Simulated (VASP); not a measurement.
# Ca26O27 (a cell with a defect) in VASP: electric field gradients with PBE

Aim: the electric field gradients of Ca26O27 (a cell with a defect) with PBE.

All numbers are computed with VASP 6.6.1; they aren't measurements. Logs are shortened: lines on timing, memory, paths and dates and some standing lists are left out, and cuts for length are marked.

## 1. The cell of the first run

The cell holds a defect, 53 atoms: a = 10.210 Å, b = 10.210 Å, c = 10.210 Å, α = 60.00°, β = 60.00°, γ = 60.00°.

## 2. Electric field gradients, PBE (atoms taken out)

INCAR reads:

```
ALGO     = Normal         # electronic algorithm
EDIFF    = 1E-8           # SCF threshold, eV
ENCUT    = 520            # plane-wave cutoff, eV
GGA      = PE             # functional
ISIF     = 2              # what is computed and relaxed
ISMEAR   = -1             # smearing method
LASPH    = T              # aspherical terms in the spheres
LCHARG   = F              # write CHGCAR
LEFG     = T            
LREAL    = Auto         
LUSENCCL = F            
LWAVE    = F              # write WAVECAR
NBANDS   = 243            # bands
NELECT   = 424.0        
NELM     = 80             # most SCF steps
PREC     = Accurate       # precision mode
SIGMA    = 0.01           # smearing width, eV
```

KPOINTS reads:

```
k-points
0
Gamma
  2 2 2
```

POSCAR reads:

```
Ca26O27
1.0
    0.0000000000      7.2195000000      7.2195000000
    7.2195000000      0.0000000000      7.2195000000
    7.2195000000      7.2195000000      0.0000000000
Ca O
26 27
Direct
    0.0000000000      0.0000000000      0.3333333333
    0.0000000000      0.0000000000      0.6666666667
    0.0000000000      0.3333333333      0.0000000000
    0.0000000000      0.3333333333      0.3333333333
    0.0000000000      0.3333333333      0.6666666667
    0.0000000000      0.6666666667      0.0000000000
    0.0000000000      0.6666666667      0.3333333333
    0.0000000000      0.6666666667      0.6666666667
    0.3333333333      0.0000000000      0.0000000000
    0.3333333333      0.0000000000      0.3333333333
    0.3333333333      0.0000000000      0.6666666667
    0.3333333333      0.3333333333      0.0000000000
    0.3333333333      0.3333333333      0.3333333333
    0.3333333333      0.3333333333      0.6666666667
    0.3333333333      0.6666666667      0.0000000000
    0.3333333333      0.6666666667      0.3333333333
    0.3333333333      0.6666666667      0.6666666667
    0.6666666667      0.0000000000      0.0000000000
    0.6666666667      0.0000000000      0.3333333333
    0.6666666667      0.0000000000      0.6666666667
    0.6666666667      0.3333333333      0.0000000000
    0.6666666667      0.3333333333      0.3333333333
    0.6666666667      0.3333333333      0.6666666667
    0.6666666667      0.6666666667      0.0000000000
    0.6666666667      0.6666666667      0.3333333333
    0.6666666667      0.6666666667      0.6666666667
    0.1666666667      0.1666666667      0.1666666667
    0.1666666667      0.1666666667      0.5000000000
    0.1666666667      0.1666666667      0.8333333333
    0.1666666667      0.5000000000      0.1666666667
    0.1666666667      0.5000000000      0.5000000000
    0.1666666667      0.5000000000      0.8333333333
    0.1666666667      0.8333333333      0.1666666667
    0.1666666667      0.8333333333      0.5000000000
    0.1666666667      0.8333333333      0.8333333333
    0.5000000000      0.1666666667      0.1666666667
    0.5000000000      0.1666666667      0.5000000000
    0.5000000000      0.1666666667      0.8333333333
    0.5000000000      0.5000000000      0.1666666667
    0.5000000000      0.5000000000      0.5000000000
    0.5000000000      0.5000000000      0.8333333333
    0.5000000000      0.8333333333      0.1666666667
    0.5000000000      0.8333333333      0.5000000000
    0.5000000000      0.8333333333      0.8333333333
    0.8333333333      0.1666666667      0.1666666667
    0.8333333333      0.1666666667      0.5000000000
    0.8333333333      0.1666666667      0.8333333333
    0.8333333333      0.5000000000      0.1666666667
    0.8333333333      0.5000000000      0.5000000000
    0.8333333333      0.5000000000      0.8333333333
    0.8333333333      0.8333333333      0.1666666667
    0.8333333333      0.8333333333      0.5000000000
    0.8333333333      0.8333333333      0.8333333333
```

Potentials or basis: VASP PAW PBE potentials, release 64 (Ca_sv, O).

The run is started by

```sh
> cat potpaw_PBE.64/Ca_sv/POTCAR potpaw_PBE.64/O/POTCAR > POTCAR
> mpirun -np 1 vasp_std > vasp.out
```

OUTCAR:

```text
EDIFF = 1E-8
   ENCUT = 520
   GGA = PE
   ISIF = 2
   ISMEAR = -1
   LASPH = T
   LREAL = Auto
   NELECT = 424.0
   NELM = 80
   PREC = Accurate

 ion  position               nearest neighbor table
   1  0.000  0.000  0.333-  33 2.41  45 2.41  34 2.41  27 2.41  46 2.41  52 2.41
   2  0.000  0.000  0.667-  35 2.41  47 2.41  28 2.41  46 2.41  34 2.41  53 2.41
   3  0.000  0.333  0.000-  29 2.41  45 2.41  32 2.41  27 2.41  48 2.41  50 2.41
   4  0.000  0.333  0.333-  27 2.41  46 2.41  48 2.41  28 2.41  30 2.41  49 2.41
   5  0.000  0.333  0.667-  28 2.41  29 2.41  47 2.41  50 2.41  49 2.41  31 2.41
   6  0.000  0.667  0.000-  35 2.41  51 2.41  30 2.41  48 2.41  32 2.41  53 2.41
[... 33 lines left out ...]
  40  0.500  0.500  0.500-  14 2.41  16 2.41  17 2.41  22 2.41  23 2.41  25 2.41
  41  0.500  0.500  0.833-  17 2.41  23 2.41  12 2.41  21 2.41  15 2.41  26 2.41
  42  0.500  0.833  0.167-  10 2.41  16 2.41  24 2.41  25 2.41   9 2.41  18 2.41
  43  0.500  0.833  0.500-  17 2.41  25 2.41  10 2.41  19 2.41  11 2.41  26 2.41
  44  0.500  0.833  0.833-  26 2.41  15 2.41  11 2.41  20 2.41  24 2.41   9 2.41
  45  0.833  0.167  0.167-  22 2.41   3 2.41  19 2.41  21 2.41   1 2.41
  46  0.833  0.167  0.500-   4 2.41  20 2.41  22 2.41  23 2.41   1 2.41   2 2.41
  47  0.833  0.167  0.833-  23 2.41   5 2.41  18 2.41  21 2.41   2 2.41
  48  0.833  0.500  0.167-   4 2.41  22 2.41  24 2.41  25 2.41   6 2.41   3 2.41
  49  0.833  0.500  0.500-  23 2.41  25 2.41   7 2.41   4 2.41   5 2.41  26 2.41
  50  0.833  0.500  0.833-  26 2.41  21 2.41   5 2.41   3 2.41  24 2.41   8 2.41
  51  0.833  0.833  0.167-  25 2.41   7 2.41  18 2.41  19 2.41   6 2.41
  52  0.833  0.833  0.500-  26 2.41  19 2.41   7 2.41   1 2.41  20 2.41   8 2.41
  53  0.833  0.833  0.833-   8 2.41  20 2.41  24 2.41  18 2.41   6 2.41   2 2.41

  LATTYP: Found a face centered cubic cell.
 ALAT       =    14.4390000000

  Lattice vectors:

 A1 = (   0.0000000000,   7.2195000000,   7.2195000000)
 A2 = (   7.2195000000,   0.0000000000,   7.2195000000)
 A3 = (   7.2195000000,   7.2195000000,   0.0000000000)

Analysis of symmetry for initial positions (statically):
=====================================================================
 Subroutine PRICEL returns:
 Original cell was already a primitive cell.

 Routine SETGRP: Setting up the symmetry group for a
 face centered cubic supercell.

 Subroutine GETGRP returns: Found 48 space group operations
 (whereof 48 operations were pure point group operations)
 out of a pool of 48 trial point group operations.
[... 936 lines left out ...]
  --------------------------------------------------------------------------------------
  -------------------------------------------------------------------------------------
  Total       16.7336614     16.7336614     16.7336614      0.0000000      0.0000000     -0.0000000
  in kB       35.6246169     35.6246169     35.6246169      0.0000000      0.0000000     -0.0000000
  external PRESSURE =      35.6246169 kB  Pullay stress =       0.0000000 kB

 VOLUME and BASIS-vectors are now :
 -----------------------------------------------------------------------------
  energy-cutoff  :      520.00
  volume of cell :      752.58
      direct lattice vectors                 reciprocal lattice vectors
     0.000000000  7.219500000  7.219500000    -0.069256874  0.069256874  0.069256874
     7.219500000  0.000000000  7.219500000     0.069256874 -0.069256874  0.069256874
     7.219500000  7.219500000  0.000000000     0.069256874  0.069256874 -0.069256874

 POSITION                                       TOTAL-FORCE (eV/Angst)
 -----------------------------------------------------------------------------------
      2.40650      2.40650      0.00000        -1.018901     -1.018901     -0.000000
      4.81300      4.81300      0.00000         1.018901      1.018901     -0.000000
      2.40650      0.00000      2.40650        -1.018901     -0.000000     -1.018901
      4.81300      2.40650      2.40650         0.006606     -0.006606     -0.006606
      7.21950      4.81300      2.40650         0.000000      1.018901     -1.018901
      4.81300      0.00000      4.81300         1.018901     -0.000000      1.018901
[... 45 lines left out ...]
      9.62600      9.62600     12.03250         0.262693      0.262693     -0.262693
     12.03250     12.03250     12.03250        -0.262693     -0.262693     -0.262693
 -----------------------------------------------------------------------------------
    total drift:                               -0.000000     -0.000000      0.000000

  FREE ENERGIE OF THE ION-ELECTRON SYSTEM (eV)
  ---------------------------------------------------
  free  energy   TOTEN  =      -329.8381691011 eV

  energy  without entropy=     -329.8381691011  energy(sigma->0) =     -329.83816910

 Electric field gradients (V/A^2)
---------------------------------------------------------------------
 ion       V_xx      V_yy      V_zz      V_xy      V_xz      V_yz
---------------------------------------------------------------------
   1      -3.776    -3.776     7.552    -0.403    -0.000    -0.000
   2      -3.776    -3.776     7.552    -0.403    -0.000    -0.000
   3      -3.776     7.552    -3.776    -0.000    -0.403    -0.000
   4       0.000    -0.000    -0.000     0.166     0.166    -0.166
   5       7.553    -3.776    -3.776    -0.001    -0.001     0.402
   6      -3.776     7.552    -3.776    -0.000    -0.403    -0.000
[... 45 lines left out ...]
  52      -0.000    -0.000     0.001    -2.220     2.219     2.219
  53       0.000     0.000    -0.000    -2.220    -2.220    -2.220
---------------------------------------------------------------------

 Electric field gradients after diagonalization (V/A^2)
 (convention: |V_zz| > |V_xx| > |V_yy|)
----------------------------------------------------------------------
 ion       V_xx      V_yy      V_zz     asymmetry (V_yy - V_xx)/ V_zz
----------------------------------------------------------------------
   1      -4.179    -3.373     7.552       0.107
   2      -4.179    -3.373     7.552       0.107
   3      -4.179    -3.373     7.552       0.107
   4       0.166     0.166    -0.332       0.001
   5      -4.178    -3.375     7.553       0.106
   6      -4.179    -3.373     7.552       0.107
[... 45 lines left out ...]
  52       2.219     2.219    -4.438       0.000
  53       2.220     2.220    -4.440       0.000
----------------------------------------------------------------------

           NMR quadrupolar parameters

 Cq : quadrupolar parameter    Cq=e*Q*V_zz/h
 eta: asymmetry parameters     (V_yy - V_xx)/ V_zz
 Q  : nuclear electric quadrupole moment in mb (millibarn)
----------------------------------------------------------------------
 ion       Cq(MHz)       eta       Q (mb)
----------------------------------------------------------------------
   1       0.018       0.107       1.000
   2       0.018       0.107       1.000
   3       0.018       0.107       1.000
   4      -0.001       0.001       1.000
   5       0.018       0.106       1.000
   6       0.018       0.107       1.000
[... 45 lines left out ...]
  52      -0.011       0.000       1.000
  53      -0.011       0.000       1.000
----------------------------------------------------------------------
```

Run time: 2.7 min. Hardware: 1 × NVIDIA H100 80GB with 1 thread of AMD EPYC 7R13 (Zen 3), shared host; peak memory 2 GiB.

Results:

```yaml
Free_energy: -329.8382 eV
Largest_force: 1.846 eV/Å
Largest_electric_field_gradient_by_atom: Ca +7.6, -0.3, -9.7 (each value once); O -4.4, -12.9, -5.5, -0.0 (each value once) V/Å²
```

Forces on the atoms (eV/Å):
```
Ca  -1.019 -1.019  0.000
Ca   1.019  1.019  0.000
Ca  -1.019  0.000 -1.019
Ca   0.007 -0.007 -0.007
Ca   0.000  1.019 -1.019
Ca   1.019  0.000  1.019
Ca   0.000 -1.019  1.019
Ca  -0.007  0.007  0.007
Ca   0.000 -1.019 -1.019
Ca  -0.007  0.007 -0.007
Ca   1.019  0.000 -1.019
Ca  -0.007 -0.007  0.007
Ca   0.007  0.007  0.007
Ca   0.000  0.000 -0.533
Ca   1.019 -1.019  0.000
Ca   0.000 -0.533  0.000
Ca   0.533  0.000  0.000
Ca   0.000  1.019  1.019
Ca  -1.019  0.000  1.019
Ca   0.007 -0.007  0.007
Ca  -1.019  1.019  0.000
Ca  -0.533  0.000  0.000
Ca   0.000  0.533  0.000
Ca   0.007  0.007 -0.007
Ca   0.000  0.000  0.533
Ca  -0.007 -0.007 -0.007
O    0.263  0.263  0.263
O   -0.263 -0.263  0.263
O    0.000  0.000  1.846
O   -0.263  0.263 -0.263
O    0.000  0.077  0.077
O   -0.077  0.000  0.077
O    0.000  1.846  0.000
O   -0.077  0.077  0.000
O   -1.846  0.000  0.000
O    0.263 -0.263 -0.263
O    0.077  0.000  0.077
O    0.000 -0.077  0.077
O    0.077  0.077  0.000
O    0.000  0.000  0.000
O   -0.077 -0.077  0.000
O    0.000  0.077 -0.077
O   -0.077  0.000 -0.077
O   -0.263  0.263  0.263
O    1.846  0.000  0.000
O    0.077 -0.077  0.000
O    0.000 -1.846  0.000
O    0.077  0.000 -0.077
O    0.000 -0.077 -0.077
O    0.263 -0.263  0.263
O    0.000  0.000 -1.846
O    0.263  0.263 -0.263
O   -0.263 -0.263 -0.263
```

Electric field gradients, principal values (V/Å²):
```csv
atom,least,middle,greatest (by size)
1 Ca,-3.373,-4.179,7.552
2 Ca,-3.373,-4.179,7.552
3 Ca,-3.373,-4.179,7.552
4 Ca,0.166,0.166,-0.332
5 Ca,-3.375,-4.178,7.553
6 Ca,-3.373,-4.179,7.552
7 Ca,-3.375,-4.178,7.553
8 Ca,0.166,0.166,-0.332
9 Ca,-3.373,-4.179,7.552
10 Ca,0.166,0.166,-0.332
11 Ca,-3.375,-4.178,7.553
12 Ca,0.166,0.166,-0.332
13 Ca,0.166,0.166,-0.333
14 Ca,4.859,4.859,-9.718
15 Ca,-3.375,-4.178,7.553
16 Ca,4.859,4.859,-9.718
17 Ca,4.859,4.859,-9.718
18 Ca,-3.373,-4.179,7.552
19 Ca,-3.375,-4.178,7.553
20 Ca,0.166,0.166,-0.332
21 Ca,-3.375,-4.178,7.553
22 Ca,4.859,4.859,-9.718
23 Ca,4.859,4.859,-9.718
24 Ca,0.166,0.166,-0.332
25 Ca,4.859,4.859,-9.718
26 Ca,0.166,0.166,-0.333
27 O,2.220,2.220,-4.440
28 O,2.219,2.219,-4.438
29 O,6.447,6.448,-12.895
30 O,2.219,2.219,-4.438
31 O,1.733,3.747,-5.480
32 O,1.734,3.748,-5.483
33 O,6.447,6.448,-12.895
34 O,1.734,3.748,-5.483
35 O,6.447,6.448,-12.895
36 O,2.219,2.219,-4.438
37 O,1.733,3.747,-5.480
38 O,1.734,3.748,-5.483
39 O,1.733,3.747,-5.480
40 O,0.002,0.002,-0.003
41 O,1.733,3.747,-5.480
42 O,1.734,3.748,-5.483
43 O,1.733,3.747,-5.480
44 O,2.219,2.219,-4.438
45 O,6.447,6.448,-12.895
46 O,1.734,3.748,-5.483
47 O,6.447,6.448,-12.895
48 O,1.734,3.748,-5.483
49 O,1.733,3.747,-5.480
50 O,2.219,2.219,-4.438
51 O,6.447,6.448,-12.895
52 O,2.219,2.219,-4.438
53 O,2.220,2.220,-4.440
```

Caveat: the cell carries a net charge on a neutralising background, which shifts energy and pressure; the cell differs from its parent crystal (atoms taken out); the cell is charged against a uniform background, so pressure and absolute levels hang on convention; without QUAD_EFG the Cq values of the log hold for a quadrupole moment of 1 mb, not for the nuclei.
